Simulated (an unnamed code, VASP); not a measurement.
# FePt: VASP beside the unnamed code

Contents of INCAR:

```
SYSTEM = FePt
PREC     = Accurate       ! precision mode
ENCUT    = 690            ! plane-wave cutoff, eV
EDIFF    = 1E-6           ! SCF threshold, eV
ISMEAR   = -1             ! smearing method
SIGMA    = 0.05           ! smearing width, eV
LREAL    = .FALSE.        ! projectors in reciprocal space
LASPH    = .TRUE.         ! aspherical terms in the spheres
NELM     = 200            ! most SCF steps
ALGO     = Normal         ! electronic algorithm
ISIF     = 2              ! what is computed and relaxed
LWAVE    = .FALSE.        ! write WAVECAR
LCHARG   = .FALSE.        ! write CHGCAR
ISPIN    = 2              ! spin polarisation
MAGMOM   = 0 3            ! initial moments
LORBIT   = 11             ! projections on sites
LMAXMIX  = 4              ! l up to which the mixer works
NBANDS   = 28             ! bands
GGA_COMPAT= .FALSE.
```

File KPOINTS:

```
regular mesh
0
G
  10 10 7
  0 0 0
```

File POSCAR:

```
FePt
1.0
    2.7235000000      0.0000000000      0.0000000000
    0.0000000000      2.7235000000      0.0000000000
    0.0000000000      0.0000000000      3.7200000000
Pt Fe
1 1
Direct
    0.5000000000      0.5000000000      0.5000000000
    0.0000000000      0.0000000000      0.0000000000
```

The input input.yaml:

```yaml
crystal:
  lattice:
    - [2.7235, 0.0, 0.0]
    - [0.0, 2.7235, 0.0]
    - [0.0, 0.0, 3.72]
  atoms:
    - { symbol: Pt, position: [0.5, 0.5, 0.5] }
    - { symbol: Fe, position: [0.0, 0.0, 0.0], spin: 3.0 }
hamiltonian:
  xc: lda
  pseudopotentials: { kind: paw }
magnetization:
  spin_polarized: true
kpoints:
  mp_grid: { grid: [10, 10, 7] }
  band_path:
    path:
      - [[0.0, 0.0, 0.0], [0.0, 0.5, 0.0], [0.5, 0.5, 0.0], [0.0, 0.0, 0.0], [0.0, 0.0, 0.5], [0.0, 0.5, 0.5], [0.5, 0.5, 0.5], [0.0, 0.0, 0.5]]
      - [[0.0, 0.5, 0.0], [0.0, 0.5, 0.5]]
      - [[0.5, 0.5, 0.0], [0.5, 0.5, 0.5]]
    npoints: 14
scf:
  occupations: { method: fermi_dirac, width: 0.05 }
  n_extra_bands: 6
output:
  forces: true
  stress: true
  eigenvalues: true
  fatbands: true
```

Alike in both runs: functional LDA; k mesh 10 × 10 × 7; occupations fermi-dirac, width 0.05 eV; collinear spin.

|  | VASP | unnamed code |
| --- | --- | --- |
| version | VASP 6.6.1 | unnamed code |
| potentials or method | VASP PAW LDA potentials, release 64 (Pt_sv_GW, Fe_sv) | unnamed-code PAW |
| plane-wave cutoff (eV) | 690 | 420 |
| valence electrons in the cell | 34 | 34 |
| task | single point | band structure |

The unnamed code gave:

```
gap on the k mesh at the Fermi level (eV)                     : none
pressure (GPa)                                                : -12.7
traceless stress, the component that is largest in VASP (GPa) : 0.84
net moment per atom (μB)                                      : 1.61
size of the moment on the site where the two differ most (μB) : 2.86
```

Q: Which values does VASP return?

A: gap on the k mesh at the Fermi level (eV): none; pressure (GPa): -13.2; traceless stress, the component that is largest in VASP (GPa): 0.81; net moment per atom (μB): 1.60; size of the moment on the site where the two differ most (μB): 2.72.

LDA's correlation is that of Perdew and Zunger in VASP and of Perdew and Wang (1992) in the unnamed code. Site moments also hang on the region over which each program counts them. A gap of «none» marks a metal or a gap that the smearing closes.

Spin-orbit coupling is off throughout.

Time and hardware:

|  | VASP | unnamed code |
| --- | --- | --- |
| wall time | not given | 8.4 s |
| run on | 1 core | 2 threads |
| processor | Intel Xeon Platinum 8259CL (Skylake/Cascade Lake) | Arm Neoverse V1 |
| launch command | `mpirun -np 1 vasp_std > vasp.out` | `dft run input.yaml --threads 2 --pin off --max-ram 5120MiB --backend cpu --events-out ev --progress --plain --runs-dir out` |

Each run was timed once on a host shared with other jobs, which can slow it. A run may also have computed things that aren't shown. The unnamed code was a development build.
